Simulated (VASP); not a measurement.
# Fe (P6_3/mmc) in VASP: further runs

The runs below take Fe through single point, with PBE.

Program: VASP 6.6.1. These are calculated values, not measurements. Logs are shortened: lines on timing, memory, paths and dates and some standing lists are left out, and cuts for length are marked.

### Step 1. The cell of the first run

The structure is hexagonal, space group P6_3/mmc (No. 194). The conventional cell has a = 2.525 Å, b = 2.525 Å, c = 4.374 Å, α = 90.00°, β = 90.00°, γ = 120.00°. Fe (site symmetry -6m2) has 12 Fe at 2.52 to 2.63 Å within 3.3 Å.

This isn't the form of Fe at room conditions, which is bcc.

### Step 2. Single point, PBE

INCAR

```
SYSTEM = Fe
  ALGO = Normal
  EDIFF = 1E-7
  ENCUT = 520
  GGA = PE
  ISIF = 2
  ISMEAR = 0
  LASPH = .TRUE.
  LCHARG = .FALSE.
  LREAL = .FALSE.
  LWAVE = .FALSE.
  NBANDS = 15
  NELM = 60
  PREC = Accurate
  SIGMA = 0.05
```

KPOINTS

```
k-points
0
G
  18 18 10
  0 0 0
```

POSCAR

```
Fe
1.0
    2.5248651795      0.0000000000      0.0000000000
   -1.2624325897      2.1865973866      0.0000000000
    0.0000000000      0.0000000000      4.3740008733
Fe
2
Direct
    0.3333333333      0.6666666667      0.7500000000
    0.6666666667      0.3333333333      0.2500000000
```

Potentials or basis: VASP PAW PBE potentials, release 64 (Fe).

On the command line:

```sh
cat potpaw_PBE.64/Fe/POTCAR > POTCAR
mpirun -np 1 vasp_std > vasp.out
```

OUTCAR:

```text
SYSTEM = Fe
   EDIFF = 1E-7
   ENCUT = 520
   GGA = PE
   ISIF = 2
   ISMEAR = 0
   LASPH = .TRUE.
   LREAL = .FALSE.
   NELM = 60
   PREC = Accurate

 ion  position               nearest neighbor table
   1  0.333  0.667  0.750-   2 2.63   2 2.63   2 2.63   2 2.63   2 2.63   2 2.63
   2  0.667  0.333  0.250-   1 2.63   1 2.63   1 2.63   1 2.63   1 2.63   1 2.63

  LATTYP: Found a hexagonal cell.
 ALAT       =     2.5248651795
 C/A-ratio  =     1.7323700722

  Lattice vectors:

 A1 = (   2.5248651795,   0.0000000000,   0.0000000000)
 A2 = (  -1.2624325897,   2.1865973866,   0.0000000000)
 A3 = (   0.0000000000,   0.0000000000,   4.3740008733)

Analysis of symmetry for initial positions (statically):
=====================================================================
 Subroutine PRICEL returns:
 Original cell was already a primitive cell.

 Routine SETGRP: Setting up the symmetry group for a
 hexagonal supercell.

 Subroutine GETGRP returns: Found 24 space group operations
 (whereof 12 operations were pure point group operations)
 out of a pool of 24 trial point group operations.

The static configuration has the point symmetry D_3d.
 The point group associated with its full space group is D_6h.

Analysis of symmetry for dynamics (positions and initial velocities):
=====================================================================
 Subroutine PRICEL returns:
 Original cell was already a primitive cell.

 Routine SETGRP: Setting up the symmetry group for a
 hexagonal supercell.

 Subroutine GETGRP returns: Found 24 space group operations
 (whereof 12 operations were pure point group operations)
 out of a pool of 24 trial point group operations.

The dynamic configuration has the point symmetry D_3d.
 The point group associated with its full space group is D_6h.

 Subroutine INISYM returns: Found 24 space group operations
 (whereof 12 operations are pure point group operations),
 and found     1 'primitive' translations

----------------------------------------------------------------------------------------

                                     Primitive cell

  volume of cell :      24.1483

  direct lattice vectors                    reciprocal lattice vectors
     2.524865179  0.000000000  0.000000000     0.396060751  0.228665781  0.000000000
    -1.262432590  2.186597387  0.000000000     0.000000000  0.457331563  0.000000000
     0.000000000  0.000000000  4.374000873     0.000000000  0.000000000  0.228623640

  length of vectors
     2.524865179  2.524865179  4.374000873     0.457331563  0.457331563  0.228623640
[... 93 lines left out ...]
   NUPDOWN=      -1.0000    fix difference up-down
   EMIN   =  10.00;   EMAX   =-10.00  energy-range for DOS
   EFERMI =   0.00;   METHOD = LEGACY
   ISMEAR =     0;   SIGMA  =   0.05  broadening in eV -4-tet -1-fermi 0-gaus
   EFERMI_NEDOS =   21; number of points for ismear=-14 and -15
   IALGO  =     38    algorithm
   IMIX   =      4    mixing-type and parameters
     AMIX     =   0.40;   BMIX     =  1.00
     AMIX_MAG =   1.60;   BMIX_MAG =  1.00
  volume/ion in A,a.u.               =      12.07        81.48
  Fermi-wavevector in a.u.,A,eV,Ry     =   1.427204  2.697025 27.713878  2.036913
  Thomas-Fermi vector in A             =   2.547399
   LORBIT       =      0    0 simple, 1 ext, 2 COOP (PROOUT), +10 PAW based schemes
   GGA     = PE    functional components
   LHFCALC =     F    Hartree Fock is set to
   AEXX    =    0.0000 exact exchange contribution
   IVDW    =     0    specifies the selected vdW correction
   LEPSILON=     F    determine dielectric tensor
   LRPA    =     F    only Hartree local field effects (RPA)
 non-spin polarized calculation
 Gauss-broadening in eV      SIGMA  =   0.05
  energy-cutoff  :      520.00
  volume of cell :       24.15
 maximum number of plane-waves:       665
 NGX is ok and might be reduce to    20
   NGX =  9   NGY =  9   NGZ = 17

 number of electron      15.9999998 magnetization

 Free energy of the ion-electron system (eV)
  ---------------------------------------------------
  ext. energy  EPLUGINS =         0.00000000
  ---------------------------------------------------
  free energy    TOTEN  =       -15.72820067 eV

  energy without entropy =      -15.72463688  energy(sigma->0) =      -15.72641878

 E-fermi :   5.1363     XC(G=0): -12.8238

 val. band max:        5.1328647596   @ k =   0.3889  -0.0000   0.4000
 cond. band min:       5.1415214017   @ k =   0.3889   0.1667   0.3000
 fundamental gap:      0.0086566422
 Fermi energy:         5.1363073950

 k-point     1 :       0.0000    0.0000    0.0000
  band No.  band energies     occupation
      1      -2.8083      2.00000
      2       1.0038      2.00000
      3       3.4921      2.00000
      4       3.8956      2.00000
      5       3.8956      2.00000
      6       4.1462      2.00000
      7       4.1462      2.00000
      8       4.7714      2.00000
      9       4.8152      2.00000
     10       4.8152      2.00000
     11       5.6904      0.00000
     12       5.6904      0.00000
     13      11.1575      0.00000
     14      26.8258      0.00000
[... 401 lines left out ...]
      2       1.8423      2.00000
      3       1.9496      2.00000
      4       3.4002      2.00000
      5       3.6706      2.00000
      6       3.9157      2.00000
      7       4.0638      2.00000
      8       5.6559      0.00000
      9       5.7017      0.00000
     10       5.9284      0.00000
     11       7.4047      0.00000
     12      10.5205      0.00000
     13      14.2071      0.00000
     14      14.9580      0.00000
     15      18.1127      0.00000

 [... further k-points ...]

------------------------ aborting loop because EDIFF is reached ----------------------------------------

  FORCE on cell =-STRESS in cart. coord.  units (eV):
  Direction    XX          YY          ZZ          XY          YZ          ZX
  --------------------------------------------------------------------------------------
  -------------------------------------------------------------------------------------
  Total       -3.5727722     -3.5727722     -7.2234167     -0.0000000     -0.0000000      0.0000000
  in kB     -237.0445784   -237.0445784   -479.2557876     -0.0000000     -0.0000000      0.0000000
  external PRESSURE =    -317.7816481 kB  Pullay stress =       0.0000000 kB

 VOLUME and BASIS-vectors are now :
 -----------------------------------------------------------------------------
  energy-cutoff  :      520.00
  volume of cell :       24.15
      direct lattice vectors                 reciprocal lattice vectors
     2.524865179  0.000000000  0.000000000     0.396060751  0.228665781  0.000000000
    -1.262432590  2.186597387  0.000000000     0.000000000  0.457331563  0.000000000
     0.000000000  0.000000000  4.374000873     0.000000000  0.000000000  0.228623640

 POSITION                                       TOTAL-FORCE (eV/Angst)
 -----------------------------------------------------------------------------------
     -0.00000      1.45773      3.28050         0.000000     -0.000000      0.000000
      1.26243      0.72887      1.09350        -0.000000      0.000000      0.000000
 -----------------------------------------------------------------------------------
    total drift:                                0.000000     -0.000000     -0.000000

  FREE ENERGIE OF THE ION-ELECTRON SYSTEM (eV)
  ---------------------------------------------------
  free  energy   TOTEN  =       -15.7282006709 eV

  energy  without entropy=      -15.7246368823  energy(sigma->0) =      -15.72641878
```

OSZICAR:

```text
N       E                     dE             d eps       ncg     rms          rms(c)
DAV:   1     0.747371249206E+02    0.74737E+02   -0.72325E+03  6780   0.137E+03
DAV:   2    -0.171342872716E+02   -0.91871E+02   -0.82470E+02  6660   0.237E+02
DAV:   3    -0.190861740639E+02   -0.19519E+01   -0.18428E+01  8004   0.497E+01
DAV:   4    -0.190983122985E+02   -0.12138E-01   -0.12136E-01  8074   0.335E+00
DAV:   5    -0.190984697949E+02   -0.15750E-03   -0.15749E-03  8193   0.373E-01    0.152E+01
DAV:   6    -0.162238585224E+02    0.28746E+01   -0.17657E+01  7143   0.842E+01    0.547E+00
DAV:   7    -0.157595423705E+02    0.46432E+00   -0.19518E+00  7444   0.275E+01    0.973E-01
DAV:   8    -0.157383706743E+02    0.21172E-01   -0.11825E-02  9996   0.160E+00    0.502E-01
DAV:   9    -0.157282948448E+02    0.10076E-01   -0.26368E-03 10207   0.755E-01    0.102E-01
DAV:  10    -0.157282090878E+02    0.85757E-04   -0.38610E-04  8481   0.382E-01    0.494E-02
DAV:  11    -0.157282021839E+02    0.69039E-05   -0.26562E-05  8594   0.109E-01    0.645E-03
DAV:  12    -0.157282007453E+02    0.14386E-05   -0.21342E-06  8442   0.281E-02    0.115E-03
DAV:  13    -0.157282006709E+02    0.74374E-07   -0.53068E-08  4998   0.244E-03
   1 F= -.15728201E+02 E0= -.15726419E+02  d E =-.356379E-02
```

It took 29 s on 1 thread of Intel Xeon 6975P-C (Granite Rapids), shared host; peak memory 0.19 GiB.

Results:

| Quantity | Value |
| --- | --- |
| Free energy | -15.7282 eV |
| Pressure | -31.8 GPa |
| Band gap on the k mesh | zero (bands 8 and 9 overlap by 1.30 eV) |

Caveat: the cell stands under tension; the run has no spin polarisation. Spin polarisation is off, so any magnetic state and its effect on volume and gap are missing.

### Step 3. Single point, PBE, collinear spin, ferromagnetic start

INCAR

```
  PREC = Accurate
  ENCUT = 520
  EDIFF = 1E-6
  ISMEAR = 0
  SIGMA = 0.05
  LREAL = False
  LASPH = True
  NELM = 150
  ALGO = Normal
  ISIF = 2
  LWAVE = False
  LCHARG = False
  ISPIN = 2
  MAGMOM = 2.5 2.5
  LORBIT = 11
  LMAXMIX = 4
  GGA = PE
  NBANDS = 19
```

KPOINTS

```
Automatic mesh
0
Gamma
  18 18 10
```

POSCAR is that of step 2.

Potentials or basis: VASP PAW PBE potentials, release 64 (Fe).

On the command line:

```sh
cat potpaw_PBE.64/Fe/POTCAR > POTCAR
mpirun -np 1 vasp_std > vasp.out
```

Run time: 95 s. Hardware: 1 thread of Intel Xeon 6975P-C (Granite Rapids), shared host; peak memory 0.26 GiB.

Results (log left out):

- Free energy: -16.0935 eV
- Pressure: -0.1 GPa
- Net moment: 5.18 μB per cell
- Site moments: Fe +2.58 μB
- Valence electrons inside the program's atomic spheres: Fe 7.16

Stress tensor (GPa, compression positive):
```
-0.17  0.00  0.00
 0.00 -0.17  0.00
 0.00  0.00 -0.01
```

Levels at points of the mesh, in eV from the Fermi level:
Spin up:
```
           k point  band 9  band 10  band 11  band 12  band 13  band 14
(0.00, 0.00, 0.00)   -1.59    -0.75    -0.75    -0.74     5.23    21.48
(0.50, 0.00, 0.00)   -0.32    -0.22     1.53     3.46     8.72     9.33
(0.00, 0.00, 0.50)   -1.03    -1.03    -1.03    -1.03    12.51    12.51
(0.50, 0.00, 0.50)   -0.26    -0.26     1.61     1.61     7.08     7.08
```
Spin down:
```csv
k point,band 1,band 2,band 3,band 4,band 5,band 6,band 7,band 8,band 9,band 10
"(0.00, 0.00, 0.00)",-8.08,-3.60,-0.55,-0.48,0.09,0.09,0.38,0.38,1.32,1.32
"(0.50, 0.00, 0.00)",-3.03,-2.73,-2.32,-1.02,-0.20,0.04,0.35,2.43,2.46,2.57
"(0.00, 0.00, 0.50)",-6.09,-6.09,-0.99,-0.99,0.11,0.11,0.11,0.11,1.95,1.95
"(0.50, 0.00, 0.50)",-3.10,-3.10,-1.59,-1.59,0.91,0.91,1.27,1.27,2.52,2.52
```

### Step 4. Single point, PBE, collinear spin, antiferromagnetic start

INCAR

```
SYSTEM = Fe
ALGO = Normal ; EDIFF = 1E-7
ENCUT = 520 ; GGA = PE
ISIF = 2 ; ISMEAR = 0
ISPIN = 2 ; LASPH = .True.
LCHARG = .False. ; LMAXMIX = 4
LORBIT = 11 ; LREAL = .False.
LWAVE = .False. ; MAGMOM = 2.5 -2.5
NBANDS = 19 ; NELM = 150
PREC = Accurate ; SIGMA = 0.05
```

KPOINTS

```
k-points
0
Gamma
  18 18 10
  0 0 0
```

POSCAR is that of step 3.

On the command line:

```sh
cat potpaw_PBE.64/Fe/POTCAR > POTCAR
mpirun -np 1 vasp_std > vasp.out
```

Wall time 94 s (1 thread of Intel Xeon 6975P-C (Granite Rapids), shared host); peak memory 0.26 GiB.

It converged, with:

```yaml
Free_energy: -16.0221 eV
Pressure: -13.5 GPa
Band_gap_on_the_k_mesh: zero (filled and empty bands overlap)
Net_moment: 0.00 μB per cell
Site_moments: Fe +2.08, -2.08 μB
Valence_electrons_inside_the_program's_atomic_spheres: Fe 7.15
```

Stress tensor (GPa, compression positive):
```
-10.45   0.00   0.00
  0.00 -10.45   0.00
  0.00   0.00 -19.64
```

Levels at points of the mesh, in eV from the Fermi level:
Spin up:
| k point | band 6 | band 7 | band 8 | band 9 | band 10 | band 11 |
| --- | --- | --- | --- | --- | --- | --- |
| (0.00, 0.00, 0.00) | -1.26 | -1.26 | -0.69 | -0.17 | -0.17 | 1.28 |
| (0.50, 0.00, 0.00) | -1.28 | -0.89 | -0.11 | 1.13 | 2.03 | 2.11 |
| (0.00, 0.00, 0.50) | -1.43 | -1.35 | -1.35 | 0.01 | 0.01 | 1.26 |
| (0.50, 0.00, 0.50) | -0.37 | -0.12 | 0.49 | 0.72 | 1.94 | 2.03 |
Spin down:
| k point | band 5 | band 6 | band 7 | band 8 | band 9 | band 10 | band 11 | band 12 |
| --- | --- | --- | --- | --- | --- | --- | --- | --- |
| (0.00, 0.00, 0.00) | -1.74 | -1.26 | -1.26 | -0.69 | -0.17 | -0.17 | 1.28 | 1.28 |
| (0.50, 0.00, 0.00) | -1.83 | -1.28 | -0.89 | -0.11 | 1.13 | 2.03 | 2.11 | 4.16 |
| (0.00, 0.00, 0.50) | -2.12 | -1.43 | -1.35 | -1.35 | 0.01 | 0.01 | 1.26 | 1.26 |
| (0.50, 0.00, 0.50) | -1.59 | -0.37 | -0.12 | 0.49 | 0.72 | 1.94 | 2.03 | 2.05 |

Caveat: the cell stands under tension.

### Step 5. Single point, PBE, collinear spin, ferromagnetic start

INCAR

```
PREC = Accurate
ENCUT = 520
EDIFF = 1E-6
ISMEAR = 0
SIGMA = 0.05
LREAL = False
LASPH = True
NELM = 150
ALGO = Normal
ISIF = 2
LWAVE = False
LCHARG = True
ISPIN = 2
MAGMOM = 0.5 0.5
LORBIT = 11
LMAXMIX = 4
GGA = PE
LELF = True
LVHAR = True
NBANDS = 19
```

KPOINTS

```
Automatic mesh
0
Gamma
  18 18 10
```

POSCAR is that of step 4.

On the command line:

```sh
cat potpaw_PBE.64/Fe/POTCAR > POTCAR
mpirun -np 1 vasp_std > vasp.out
```

It took 1.7 min on 1 thread of Intel Xeon 6975P-C (Granite Rapids), shared host; peak memory 0.26 GiB.

The run converged. Its results:

```
Free energy                                           : -15.7282 eV
Pressure                                              : -31.8 GPa
Band gap on the k mesh                                : zero (filled and empty bands overlap)
Net moment                                            : 0.00 μB per cell
Valence electrons inside the program's atomic spheres : Fe 7.14
```

Stress tensor (GPa, compression positive):
```
-23.71   0.00   0.00
  0.00 -23.71   0.00
  0.00   0.00 -47.93
```

Levels at points of the mesh, in eV from the Fermi level:
Spin up:
| k point | band 6 | band 7 | band 8 | band 9 | band 10 | band 11 |
| --- | --- | --- | --- | --- | --- | --- |
| (0.00, 0.00, 0.00) | -0.99 | -0.99 | -0.36 | -0.32 | -0.32 | 0.55 |
| (0.50, 0.00, 0.00) | -1.15 | -1.08 | 0.67 | 0.87 | 0.97 | 2.32 |
| (0.00, 0.00, 0.50) | -1.24 | -1.24 | -1.24 | 0.25 | 0.25 | 0.25 |
| (0.50, 0.00, 0.50) | -0.33 | 0.15 | 0.15 | 0.93 | 0.93 | 2.18 |
Spin down:
| k point | band 5 | band 6 | band 7 | band 8 | band 9 | band 10 | band 11 | band 12 |
| --- | --- | --- | --- | --- | --- | --- | --- | --- |
| (0.00, 0.00, 0.00) | -1.24 | -0.99 | -0.99 | -0.36 | -0.32 | -0.32 | 0.55 | 0.55 |
| (0.50, 0.00, 0.00) | -1.36 | -1.15 | -1.08 | 0.67 | 0.87 | 0.98 | 2.32 | 4.19 |
| (0.00, 0.00, 0.50) | -1.24 | -1.24 | -1.24 | -1.24 | 0.26 | 0.26 | 0.26 | 0.26 |
| (0.50, 0.00, 0.50) | -0.33 | -0.33 | 0.15 | 0.15 | 0.93 | 0.93 | 2.18 | 2.18 |

Caveat: the cell stands under tension.

### Step 6. The runs side by side

| spin | gap on the mesh (eV) | pressure (GPa) | moment (μB) |
| --- | --- | --- | --- |
| off | none | -31.8 | - |
| collinear, ferromagnetic start | none | -31.8 | 0.00 |
| collinear, antiferromagnetic start | none | -13.5 | 0.00 |

Alike in all rows: task single point; level PBE; potentials or basis VASP PAW PBE potentials, release 64 (Fe); cell as given; k mesh 18 × 18 × 10; cutoff (eV) 520; smearing gaussian 0.05 eV.

Caveats: the cell stands under tension.

Absolute energies hang on the potentials; compare differences alone.
